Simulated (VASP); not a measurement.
Runs of VASP 6.6.1 on PbS. The structure is that of space group Fm-3m (No. 225), or close to it. The cells are those of the table. 

```tsv
task	cell	gap on the mesh (eV)	pressure (GPa)
single point	a = 4.046 Å, angles 60.0°, 2 atoms	(a)	9.9
relaxation of cell and atoms	relaxed to 10 GPa from a = 4.194 Å, angles 60.0°, 2 atoms	(b)	10.0
single point	a = 4.137 Å, angles 60.0°, 2 atoms	0.20	4.9
single point	a = 4.248 Å, angles 60.0°, 2 atoms	0.50	-0.1
relaxation of cell and atoms	relaxed from a = 4.194 Å, angles 60.0°, 2 atoms	0.49	0.0
```

Alike in all rows: level PBE; potentials or basis VASP PAW PBE potentials, release 64 (Pb_d, S); no spin polarisation; k mesh 6 × 6 × 6; cutoff (eV) 500; smearing gaussian 0.01 eV.

**Question.** Estimate the missing entries.

**Answer.** (a) 0.09; (b) 0.10.

Caveats: spin-orbit coupling is left out, which moves the levels of the heavy elements; the cell stands under pressure (at least some runs); the cell is relaxed towards a set pressure, so the run minimises the enthalpy, not the energy (at least some runs).

A k mesh can miss the band edges, and the runs leave out spin-orbit coupling on Pb.

Wall time of the runs with 2 atoms in the input: PBE single point (3 runs), 8.7 to 10 s each; PBE cell relaxation (2 runs), 28 to 29 s each. They ran on one MPI rank of Intel Xeon 8481C. Launch command: `mpirun -np 1 vasp_std > vasp.out`. The times give a sense of scale, and aren't a controlled comparison. The hosts were shared with other jobs, which can slow a run.
